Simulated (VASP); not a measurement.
# Co (P6/mmm) in VASP: notebook, part 2 of 2

VASP 6.6.1. Earlier steps stand in the parts before.

**3. Single point, r2SCAN (volume scaled by 0.92)**

Contents of POSCAR:

```
Co
1.0
    3.7532064295      0.0000000000      0.0000000000
   -1.8766032148      3.2503721136      0.0000000000
    0.0000000000      0.0000000000      2.3012625213
Co
3
Direct
    0.0000000000      0.0000000000      0.0000000000
    0.3333333333      0.6666666667      0.5000000000
    0.6666666667      0.3333333333      0.5000000000
```

Contents of INCAR.step1:

```
PREC = Accurate ; ENCUT = 520
ISMEAR = -1 ; SIGMA = 0.1
LREAL = False ; LASPH = True
NELM = 100 ; NBANDS = 20
GGA = PE ; ALGO = Normal
EDIFF = 1E-4 ; LWAVE = True
LCHARG = False
```

Contents of INCAR.step2:

```
PREC = Accurate ; ENCUT = 520
EDIFF = 1E-6 ; ISMEAR = -1
SIGMA = 0.1 ; LREAL = False
LASPH = True ; NELM = 100
ALGO = Normal ; ISIF = 2
LWAVE = False ; LCHARG = False
METAGGA = R2SCAN ; LMIXTAU = True
NBANDS = 20 ; ISTART = 1
```

Contents of KPOINTS:

```
regular mesh
0
Gamma
  11 11 15
```

Potentials or basis: VASP PAW PBE potentials, release 64 (Co).

Launch:

```
$ cat potpaw_PBE.64/Co/POTCAR > POTCAR
$ cp INCAR.step1 INCAR
$ mpirun -np 1 vasp_std > vasp.out
$ cp INCAR.step2 INCAR
$ mpirun -np 1 vasp_std > vasp.out
```

OUTCAR:

```text
PREC = Accurate
   ENCUT = 520
   EDIFF = 1E-6
   ISMEAR = -1
   LREAL = False
   LASPH = True
   NELM = 100
   ISIF = 2
   METAGGA = R2SCAN
   ISTART = 1

 ion  position               nearest neighbor table
   1  0.000  0.000  0.000-   2 2.45   3 2.45   2 2.45   3 2.45   3 2.45   3 2.45   2 2.45   2 2.45
                             3 2.45   3 2.45   2 2.45   2 2.45
   2  0.333  0.667  0.500-   3 2.17   3 2.17   3 2.17   1 2.45   1 2.45   1 2.45   1 2.45   1 2.45
                             1 2.45
   3  0.667  0.333  0.500-   2 2.17   2 2.17   2 2.17   1 2.45   1 2.45   1 2.45   1 2.45   1 2.45
                             1 2.45

  LATTYP: Found a hexagonal cell.
 ALAT       =     3.7532064295
 C/A-ratio  =     0.6131457367

  Lattice vectors:

 A1 = (   3.7532064295,   0.0000000000,   0.0000000000)
 A2 = (  -1.8766032148,   3.2503721136,   0.0000000000)
 A3 = (   0.0000000000,   0.0000000000,   2.3012625213)

Analysis of symmetry for initial positions (statically):
=====================================================================
 Subroutine PRICEL returns:
 Original cell was already a primitive cell.

 Routine SETGRP: Setting up the symmetry group for a
 hexagonal supercell.

[... 168 lines left out ...]
 E-fermi :  12.3553     XC(G=0): -15.6303

 val. band max:       12.3491332709   @ k =   0.3636   0.0909   0.0667
 cond. band min:      12.3575968994   @ k =   0.4545   0.0909   0.1333
 fundamental gap:      0.0084636285
 Fermi energy:        12.3552979420

 k-point     1 :       0.0000    0.0000    0.0000
  band No.  band energies     occupation
      1       2.1098      2.00000
      2       7.2678      2.00000
      3       8.8242      2.00000
      4       8.8242      2.00000
      5       8.8442      2.00000
      6       8.8442      2.00000
[... 541 lines left out ...]
     19      22.2646      0.00000
     20      24.0195      0.00000

 [... further k-points ...]

------------------------ aborting loop because EDIFF is reached ----------------------------------------

  FORCE on cell =-STRESS in cart. coord.  units (eV):
  Direction    XX          YY          ZZ          XY          YZ          ZX
  --------------------------------------------------------------------------------------
  -------------------------------------------------------------------------------------
  Total        4.9052588      4.9052588      4.6381946     -0.0000000      0.0000000      0.0000000
  in kB      279.9437717    279.9437717    264.7023807     -0.0000000      0.0000000      0.0000000
  external PRESSURE =     274.8633080 kB  Pullay stress =       0.0000000 kB

 VOLUME and BASIS-vectors are now :
 -----------------------------------------------------------------------------
  energy-cutoff  :      520.00
  volume of cell :       28.07
      direct lattice vectors                 reciprocal lattice vectors
     3.753206430  0.000000000  0.000000000     0.266438849  0.153828541  0.000000000
    -1.876603215  3.250372114  0.000000000     0.000000000  0.307657082  0.000000000
     0.000000000  0.000000000  2.301262521     0.000000000  0.000000000  0.434544078

 POSITION                                       TOTAL-FORCE (eV/Angst)
 -----------------------------------------------------------------------------------
      0.00000      0.00000      0.00000         0.000000      0.000000      0.000000
     -0.00000      2.16691      1.15063        -0.000000      0.000000      0.000000
      1.87660      1.08346      1.15063         0.000000     -0.000000      0.000000
 -----------------------------------------------------------------------------------
    total drift:                               -0.000000      0.000000     -0.000000

  FREE ENERGIE OF THE ION-ELECTRON SYSTEM (eV)
  ---------------------------------------------------
  free  energy   TOTEN  =       -37.6043460794 eV

  energy  without entropy=      -37.3538254207  energy(sigma->0) =      -37.47908575
```

OSZICAR.step1:

```text
N       E                     dE             d eps       ncg     rms          rms(c)
DAV:   1     0.160279241722E+03    0.16028E+03   -0.11828E+04  5320   0.182E+03
DAV:   2    -0.164269902190E+02   -0.17671E+03   -0.16815E+03  5120   0.322E+02
DAV:   3    -0.231132775648E+02   -0.66863E+01   -0.64256E+01  5452   0.906E+01
DAV:   4    -0.232186815653E+02   -0.10540E+00   -0.10534E+00  7220   0.967E+00
DAV:   5    -0.232204909493E+02   -0.18094E-02   -0.18093E-02  6204   0.118E+00    0.205E+01
DAV:   6    -0.220698961047E+02    0.11506E+01   -0.33166E+01  5584   0.903E+01    0.186E+01
DAV:   7    -0.271483300737E+02   -0.50784E+01   -0.52811E+01  5800   0.149E+02    0.332E+01
DAV:   8    -0.198280043779E+02    0.73203E+01   -0.24514E+01  6024   0.659E+01    0.265E+00
DAV:   9    -0.198273662536E+02    0.63812E-03   -0.51951E-01  5312   0.860E+00    0.139E+00
DAV:  10    -0.198096616258E+02    0.17705E-01   -0.28187E-02  6944   0.223E+00    0.417E-01
DAV:  11    -0.198089500620E+02    0.71156E-03   -0.43935E-03  5620   0.862E-01    0.207E-01
DAV:  12    -0.198090383974E+02   -0.88335E-04   -0.75404E-04  5116   0.464E-01
   1 F= -.19809038E+02 E0= -.19679830E+02  d E =-.258417E+00
```

Wall time 3.3 min (1 thread of Intel Xeon Platinum 8488C (Sapphire Rapids), shared host); peak memory 0.18 GiB.

Results:

```yaml
Free_energy: -37.6043 eV
Pressure: 27.5 GPa
```

Levels at points of the mesh, in eV from the Fermi level:
| k point | band 12 | band 13 | band 14 | band 15 | band 16 | band 17 |
| --- | --- | --- | --- | --- | --- | --- |
| (0.00, 0.00, 0.00) | -1.20 | -1.14 | -1.14 | 0.54 | 0.54 | 7.97 |

Caveat: the PAW data sets were made with another functional, which shifts forces and pressure a little; the run has no spin polarisation.
